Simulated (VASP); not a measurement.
# BeTe (Imm2) in VASP: single point with PBE

Aim: the single point of BeTe with PBE.

All numbers are computed with VASP 6.6.1; they aren't measurements. Logs are shortened: lines on timing, memory, paths and dates and some standing lists are left out, and cuts for length are marked.

## (1) The cell of the first run

Symmetry: Imm2, No. 44, orthorhombic system. Conventional cell: a = 4.004 Å, b = 4.004 Å, c = 5.663 Å, α = 90.00°, β = 90.00°, γ = 90.00°. Within 3.1 Å of Be (site symmetry mm2) lie 4 Te at 2.34 to 2.57 Å. Within 3.1 Å of Te (site symmetry mm2) lie 4 Be at 2.34 to 2.57 Å.

## (2) Single point, PBE

INCAR

```
PREC = Accurate
ENCUT = 600
EDIFF = 1E-6
ISMEAR = 0
SIGMA = 0.1
LREAL = False
LASPH = True
NELM = 120
ALGO = Normal
ISIF = 2
LWAVE = False
LCHARG = False
GGA = PE
ISYM = 0
NBANDS = 11
GGA_COMPAT = False
```

KPOINTS

```
Automatic mesh
0
Gamma
  4 3 3
```

POSCAR

```
BeTe
1.0
    0.0000000000      2.8314587876      2.8314587876
    2.8314587876      0.0000000000      2.8314587876
    2.8314587876      2.8314587876      0.0000000000
Be Te
1 1
Direct
    0.0353174838     -0.0353174838      0.0353174838
    0.7500000000      0.7500000000      0.7500000000
```

Potentials or basis: VASP PAW PBE potentials, release 64 (Be, Te).

The run is started by

```console
> cat potpaw_PBE.64/Be/POTCAR potpaw_PBE.64/Te/POTCAR > POTCAR
> mpirun -np 1 vasp_std > vasp.out
```

OUTCAR:

```text
PREC = Accurate
   ENCUT = 600
   EDIFF = 1E-6
   ISMEAR = 0
   LREAL = False
   LASPH = True
   NELM = 120
   ISIF = 2
   GGA = PE
   ISYM = 0

 ion  position               nearest neighbor table
   1  0.035  0.965  0.035-   2 2.34   2 2.34   2 2.57   2 2.57
   2  0.750  0.750  0.750-   1 2.34   1 2.34   1 2.57   1 2.57

IMPORTANT INFORMATION: All symmetrisations will be switched off!
NOSYMM: (Re-)initialisation of all symmetry stuff for point group C_1.

----------------------------------------------------------------------------------------

                                     Primitive cell

  volume of cell :      45.4005

  direct lattice vectors                    reciprocal lattice vectors
     0.000000000  2.831458788  2.831458788    -0.176587419  0.176587419  0.176587419
     2.831458788  0.000000000  2.831458788     0.176587419 -0.176587419  0.176587419
     2.831458788  2.831458788  0.000000000     0.176587419  0.176587419 -0.176587419

  length of vectors
     4.004287419  4.004287419  4.004287419     0.305858382  0.305858382  0.305858382

  position of ions in fractional coordinates (direct lattice)
     0.035317484  0.964682516  0.035317484
     0.750000000  0.750000000  0.750000000

  ion indices of the primitive-cell ions
   primitive index   ion index
                 1           1
                 2           2

----------------------------------------------------------------------------------------

 KPOINTS: Automatic mesh

Automatic generation of k-mesh.
 Grid dimensions read from file:
 generate k-points for:    4    3    3

 Generating k-lattice:

  Cartesian coordinates                     Fractional coordinates (reciprocal lattice)
    -0.044146855  0.044146855  0.044146855     0.250000000  0.000000000  0.000000000
     0.058862473 -0.058862473  0.058862473     0.000000000  0.333333333  0.000000000
     0.058862473  0.058862473 -0.058862473     0.000000000  0.000000000  0.333333333

  Length of vectors
     0.076464596  0.101952794  0.101952794

  Shift w.r.t. Gamma in fractional coordinates (k-lattice)
     0.000000000  0.000000000  0.000000000

 -----------------------------------------------------------------------------
|                                                                             |
|           W    W    AA    RRRRR   N    N  II  N    N   GGGG   !!!           |
|           W    W   A  A   R    R  NN   N  II  NN   N  G    G  !!!           |
|           W    W  A    A  R    R  N N  N  II  N N  N  G       !!!           |
|           W WW W  AAAAAA  RRRRR   N  N N  II  N  N N  G  GGG   !            |
|           WW  WW  A    A  R   R   N   NN  II  N   NN  G    G                |
|           W    W  A    A  R    R  N    N  II  N    N   GGGG   !!!           |
|                                                                             |
|     Your reciprocal lattice and k-lattice belong to different lattice       |
|     classes:                                                                |
|                                                                             |
|        The reciprocal lattice is body-centered cubic,                       |
|        whereas your k-lattice is base-centered monoclinic.                  |
|                                                                             |
|     Results are often still useful ...                                      |
|                                                                             |
 -----------------------------------------------------------------------------

 WARNING: IBZKPT: internal override: KBLOWUP is changed to .FALSE.
      ... skipping the blow-up phase ...

 Subroutine IBZKPT returns following result:
 ===========================================

 Found     19 irreducible k-points:

 Following reciprocal coordinates:
            Coordinates               Weight
  0.000000  0.000000  0.000000      1.000000
  0.250000  0.000000  0.000000      2.000000
  0.500000  0.000000  0.000000      1.000000
  0.000000  0.333333  0.000000      2.000000
  0.250000  0.333333  0.000000      2.000000
  0.500000  0.333333  0.000000      2.000000
[... 11 lines left out ...]
  0.500000 -0.333333  0.333333      2.000000
 -0.250000 -0.333333  0.333333      2.000000
   k-points           NKPTS =     19   k-points in BZ     NKDIM =     19   number of bands    NBANDS=     11
   number of dos      NEDOS =    301   number of ions     NIONS =      2
   total plane-waves  NPLWV =  32768
   dimension x,y,z NGX =    32 NGY =   32 NGZ =   32
   dimension x,y,z NGXF=    64 NGYF=   64 NGZF=   64
   ions per type =               1   1
   NGX,Y,Z   is equivalent  to a cutoff of  13.29, 13.29, 13.29 a.u.
   NGXF,Y,Z  is equivalent  to a cutoff of  26.57, 26.57, 26.57 a.u.
 SYSTEM =  unknown system
   PREC   = accura    normal or accurate (medium, high low for compatibility)
   ISTART =      0    job   : 0-new  1-cont  2-samecut
   ICHARG =      2    charge: 1-file 2-atom 10-const
   ISPIN  =      1    spin polarized calculation?
   LNONCOLLINEAR =      F non collinear calculations
   LSORBIT =      F    spin-orbit coupling
   LASPH  =      T    aspherical Exc in radial PAW
   ENCUT  =  600.0 eV  44.10 Ry    6.64 a.u.   8.00  8.00  8.00*2*pi/ulx,y,z
   NELM   =    120;   NELMIN=  2; NELMDL= -5     # of ELM steps
   EDIFF  = 0.1E-05   stopping-criterion for ELM
   LREAL  =      F    real-space projection
   EDIFFG = 0.1E-04   stopping-criterion for IOM
   NSW    =      0    number of steps for IOM
   IBRION =     -1    ionic relax: 0-MD 1-quasi-New 2-CG
   NFREE  =      0    steps in history (QN), initial steepest desc. (CG)
   ISIF   =      2    stress and relaxation
   ISYM   =      0    0-nonsym 1-usesym 2-fastsym
   POTIM  = 0.5000    time-step for ionic-motion
   TEBEG  =    0.0;   TEEND  =   0.0 temperature during run
   PSTRESS=    0.0 pullay stress
   NELECT =       8.0000    total number of electrons
   NUPDOWN=      -1.0000    fix difference up-down
   EMIN   =  10.00;   EMAX   =-10.00  energy-range for DOS
   EFERMI =   0.00;   METHOD = LEGACY
   ISMEAR =     0;   SIGMA  =   0.10  broadening in eV -4-tet -1-fermi 0-gaus
   EFERMI_NEDOS =   21; number of points for ismear=-14 and -15
   IALGO  =     38    algorithm
   IMIX   =      4    mixing-type and parameters
     AMIX     =   0.40;   BMIX     =  1.00
     AMIX_MAG =   1.60;   BMIX_MAG =  1.00
  volume/ion in A,a.u.               =      22.70       153.19
  Fermi-wavevector in a.u.,A,eV,Ry     =   0.917807  1.734403 11.461129  0.842369
  Thomas-Fermi vector in A             =   2.042817
   LORBIT       =      0    0 simple, 1 ext, 2 COOP (PROOUT), +10 PAW based schemes
   GGA     = PE    functional components
   LHFCALC =     F    Hartree Fock is set to
   AEXX    =    0.0000 exact exchange contribution
   IVDW    =     0    specifies the selected vdW correction
   LEPSILON=     F    determine dielectric tensor
   LRPA    =     F    only Hartree local field effects (RPA)
 non-spin polarized calculation
 Gauss-broadening in eV      SIGMA  =   0.10
  energy-cutoff  :      600.00
  volume of cell :       45.40
 maximum number of plane-waves:      1527
   NGX = 15   NGY = 15   NGZ = 15

 number of electron       8.0000000 magnetization

 Free energy of the ion-electron system (eV)
  ---------------------------------------------------
  ext. energy  EPLUGINS =         0.00000000
  ---------------------------------------------------
  free energy    TOTEN  =        -7.32076771 eV

  energy without entropy =       -7.32076771  energy(sigma->0) =       -7.32076771

 E-fermi :   5.9315     XC(G=0):  -8.9670

 val. band max:        5.4290227567   @ k =   0.0000   0.0000   0.0000
 cond. band min:       7.1730031226   @ k =   0.0000   0.3333   0.3333
 fundamental gap:      1.7439803659
 Fermi energy:         5.9314687910

 k-point     1 :       0.0000    0.0000    0.0000
  band No.  band energies     occupation
      1      -7.2471      2.00000
      2       4.2943      2.00000
      3       5.0251      2.00000
      4       5.4290      2.00000
      5       8.2945      0.00000
      6       8.4191      0.00000
      7       8.7001      0.00000
      8       9.0350      0.00000
      9      13.1832      0.00000
     10      15.1309      0.00000
     11      15.1671      0.00000

 k-point     2 :       0.2500    0.0000    0.0000
  band No.  band energies     occupation
      1      -6.7037      2.00000
      2       1.4607      2.00000
      3       4.0754      2.00000
      4       4.7043      2.00000
      5       8.2291      0.00000
      6       9.0781      0.00000
      7       9.9543      0.00000
      8      11.9317      0.00000
      9      13.5250      0.00000
     10      13.9172      0.00000
     11      14.0698      0.00000

 k-point     3 :       0.5000    0.0000    0.0000
  band No.  band energies     occupation
      1      -5.9314      2.00000
      2      -0.6672      2.00000
      3       3.5687      2.00000
      4       4.2428      2.00000
      5       8.0087      0.00000
      6       9.0927      0.00000
      7      10.2772      0.00000
      8      12.8687      0.00000
      9      15.2351      0.00000
     10      15.8185      0.00000
     11      16.5484      0.00000
[... 197 lines left out ...]
 k-point    18 :       0.5000   -0.3333    0.3333
  band No.  band energies     occupation
      1      -5.5967      2.00000
      2       0.3466      2.00000
      3       1.5189      2.00000
      4       2.4263      2.00000
      5       9.0223      0.00000
      6       9.6884      0.00000
      7      11.8906      0.00000
      8      12.1827      0.00000
      9      13.7333      0.00000
     10      16.6814      0.00000
     11      17.4548      0.00000

 k-point    19 :      -0.2500   -0.3333    0.3333
  band No.  band energies     occupation
      1      -5.5832      2.00000
      2       0.0693      2.00000
      3       1.4690      2.00000
      4       2.8501      2.00000
      5       8.2970      0.00000
      6      10.8853      0.00000
      7      11.5807      0.00000
      8      12.5223      0.00000
      9      13.6491      0.00000
     10      15.1208      0.00000
     11      18.0120      0.00000

------------------------ aborting loop because EDIFF is reached ----------------------------------------

  FORCE on cell =-STRESS in cart. coord.  units (eV):
  Direction    XX          YY          ZZ          XY          YZ          ZX
  --------------------------------------------------------------------------------------
  -------------------------------------------------------------------------------------
  Total        0.6346629      0.4323889      0.6451992      0.2740523     -0.2475826     -0.5723941
  in kB       22.3971603     15.2589415     22.7689840      9.6712651     -8.7371548    -20.1997036
  external PRESSURE =      20.1416952 kB  Pullay stress =       0.0000000 kB

 VOLUME and BASIS-vectors are now :
 -----------------------------------------------------------------------------
  energy-cutoff  :      600.00
  volume of cell :       45.40
      direct lattice vectors                 reciprocal lattice vectors
     0.000000000  2.831458788  2.831458788    -0.176587419  0.176587419  0.176587419
     2.831458788  0.000000000  2.831458788     0.176587419 -0.176587419  0.176587419
     2.831458788  2.831458788  0.000000000     0.176587419  0.176587419 -0.176587419

 POSITION                                       TOTAL-FORCE (eV/Angst)
 -----------------------------------------------------------------------------------
      2.83146      0.20000      2.83146        -0.019810     -1.269599      0.012238
      4.24719      4.24719      4.24719         0.019810      1.269599     -0.012238
 -----------------------------------------------------------------------------------
    total drift:                               -0.000001      0.000024      0.000002

  FREE ENERGIE OF THE ION-ELECTRON SYSTEM (eV)
  ---------------------------------------------------
  free  energy   TOTEN  =        -7.3207677116 eV

  energy  without entropy=       -7.3207677116  energy(sigma->0) =       -7.32076771
```

Run time: 7.1 s. Hardware: 1 thread of Intel Xeon Platinum 8488C (Sapphire Rapids), shared host; peak memory 0.17 GiB.

What came out:

| Quantity | Value |
| --- | --- |
| Free energy | -7.3208 eV |
| Pressure | 2.0 GPa |
| Largest force | 1.270 eV/Å |
| Band gap on the k mesh | 1.74 eV, indirect (least direct gap 2.87 eV) |

Forces in eV/Å, atoms in the order of the input:
```
Be  -0.020 -1.270  0.012
Te   0.020  1.270 -0.012
```

Stress tensor (GPa, compression positive):
```
 2.24  0.97 -2.02
 0.97  1.53 -0.87
-2.02 -0.87  2.28
```

Caveat: the k points lie up to 0.64 Å⁻¹ apart; spin-orbit coupling is left out, which moves the levels of the heavy elements; forces of over 1 eV/Å act on the atoms, so gaps and moduli don't describe the material at rest.
